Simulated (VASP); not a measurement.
Set up this calculation in VASP 6.6.1, as the native input.

```yaml
Task: single point
Functional: PBE
Potentials_or_basis: VASP PAW PBE potentials, release 64 (Be, Se, O)
Cutoff: 520 eV
k_mesh: 6 × 6 × 4
Occupations: gaussian, width 0.02 eV
Spin: no spin polarisation
Dipole_correction: no
Further_INCAR_settings: ALGO = Normal; EDIFF = 1e-07; NBANDS = 44
```

The structure of BeSeO4 lies in POSCAR:

```
BeSeO4
1.0
    4.8514349229     -0.0000404002     -0.0000849296
   -2.3490133574      4.2469849006     -0.0009400788
   -0.1938861201     -0.3714858432      8.1157922858
Be Se O
2 2 8
Direct
    0.6291804978      0.2947334479      0.0776172481
    0.3717517603      0.7116927906      0.5788238412
    0.7042244706      0.3726735287      0.4531652687
    0.2917158992      0.6241753050      0.9503706794
    0.7423171362      0.2599265596      0.2642018751
    0.3196600515      0.9715858863      0.0018072571
    0.5235001471      0.5667087503      0.0829050332
    0.9148770030      0.3526299811      0.9544949346
    0.0354471007      0.6883040950      0.5230704120
    0.4220388825      0.4733567495      0.4498010894
    0.6384389279      0.0852867006      0.5787536882
    0.4068481230      0.5989262056      0.7627526731
```

One way to write it, as run:

INCAR

```
PREC = Accurate ; ENCUT = 520
EDIFF = 1E-7 ; ISMEAR = 0
SIGMA = 0.02 ; LREAL = False
LASPH = True ; NELM = 80
ALGO = Normal ; ISIF = 2
LWAVE = False ; LCHARG = False
GGA = PE ; NBANDS = 44
```

KPOINTS

```
Automatic mesh
0
Gamma
  6 6 4
```

Potentials or basis: VASP PAW PBE potentials, release 64 (Be, Se, O).

Command:

```bash
$ cat potpaw_PBE.64/Be/POTCAR potpaw_PBE.64/Se/POTCAR potpaw_PBE.64/O/POTCAR > POTCAR
$ mpirun -np 1 vasp_std > vasp.out
```

It gave:

The pressure is 1.0 GPa, the largest force is 0.261 eV/Å and the band gap on the k mesh is 3.91 eV (least direct gap 4.01 eV).

It took 12 min on 1 thread of Intel Xeon 8259CL, on a shared host, peak memory 0.55 GiB.
